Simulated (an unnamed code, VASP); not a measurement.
# Two plane-wave programs on Al3InAs4

The input INCAR:

```
PREC = Accurate
ENCUT = 600
EDIFF = 1E-6
ISMEAR = 0
SIGMA = 0.1
LREAL = False
LASPH = True
NELM = 100
ALGO = Normal
ISIF = 3
LWAVE = False
LCHARG = False
GGA = PE
IBRION = 2
NSW = 90
EDIFFG = -0.04
```

KPOINTS

```
Automatic mesh
0
Gamma
  4 4 2
```

Contents of POSCAR:

```
Al3InAs4
1.0
    3.9005255000      0.0000000000      0.0000000000
    0.0000000000      3.9005255000      0.0000000000
    0.0000000000      0.0000000000     11.0323521300
Al In As
3 1 4
Direct
    0.0000000000      0.0000000000      0.7500000000
    0.5000000000      0.5000000000      0.5000000000
    0.0000000000      0.0000000000      0.2500000000
    0.5000000000      0.5000000000      0.0000000000
    0.5000000000      0.0000000000      0.6250000000
    0.0000000000      0.5000000000      0.3750000000
    0.5000000000      0.0000000000      0.1250000000
    0.0000000000      0.5000000000      0.8750000000
```

Input for the unnamed code:

```yaml
crystal:
  lattice:
    - [3.9005255, 0.0, 0.0]
    - [0.0, 3.9005255, 0.0]
    - [0.0, 0.0, 11.03235213]
  atoms:
    - { symbol: Al, position: [0.0, 0.0, 0.75] }
    - { symbol: Al, position: [0.5, 0.5, 0.5] }
    - { symbol: Al, position: [0.0, 0.0, 0.25] }
    - { symbol: In, position: [0.5, 0.5, 0.0] }
    - { symbol: As, position: [0.5, 0.0, 0.625] }
    - { symbol: As, position: [0.0, 0.5, 0.375] }
    - { symbol: As, position: [0.5, 0.0, 0.125] }
    - { symbol: As, position: [0.0, 0.5, 0.875] }
basis:
  ecutwfc: 420
kpoints:
  mp_grid: { grid: [4, 4, 2] }
hamiltonian:
  xc: pbe
scf:
  occupations: { method: gaussian, width: 0.1 }
  lower_state_search: "off"
output:
  forces: true
  stress: true
  eigenvalues: true
relax:
  adjacent_minimum: "off"
  f_tol: 0.04
  max_steps: 70
  cell: { stress_tol: 0.4 }
```

Alike in both runs: task relaxation of cell and atoms; functional PBE; k mesh 4 × 4 × 2; occupations gaussian, width 0.1 eV; no spin polarisation.

|  | VASP | unnamed code |
| --- | --- | --- |
| version | VASP 6.6.1 | unnamed code |
| potentials or method | VASP PAW PBE potentials, release 64 (Al, In_d, As), cutoff 600 eV | scalar-relativistic, plane waves, PAW |
| valence electrons in the cell | 42 | 82 |

```csv
,VASP,unnamed code,unnamed code less VASP
"gap on the k mesh at the Fermi level, each at its own relaxed structure (eV)",1.03,1.06,+0.028
relaxed volume (Å³/atom),24.96,24.84,-0.125
relaxed cell length with the largest relative difference (Å),4.152,4.142,-0.0100
```

VASP's potentials hold 42 valence electrons a cell and the unnamed code's 82, so a difference there can come from the potentials and not from the codes.

Noted on VASP's run: the volume moved by over 15 %.

Cost of the runs:

|  | unnamed code | VASP |
| --- | --- | --- |
| wall time | 41 s | not given |
| run on | 1 thread | 1 core |
| processor | Intel Xeon Platinum 8259CL (Skylake/Cascade Lake) | AMD EPYC 9R14 (Zen 4) |
| launch command | `dft run input.yaml --threads 1 --pin off --max-ram 2560MiB --backend cpu --events-out ev --progress --plain --runs-dir out` | `mpirun -np 1 vasp_std > vasp.out` |

Each time is that of a single run on a shared host, so it is rough. The unnamed code's time covers its whole relaxation, of 5 steps. The unnamed code was a development build. These times show the scale of the cost.
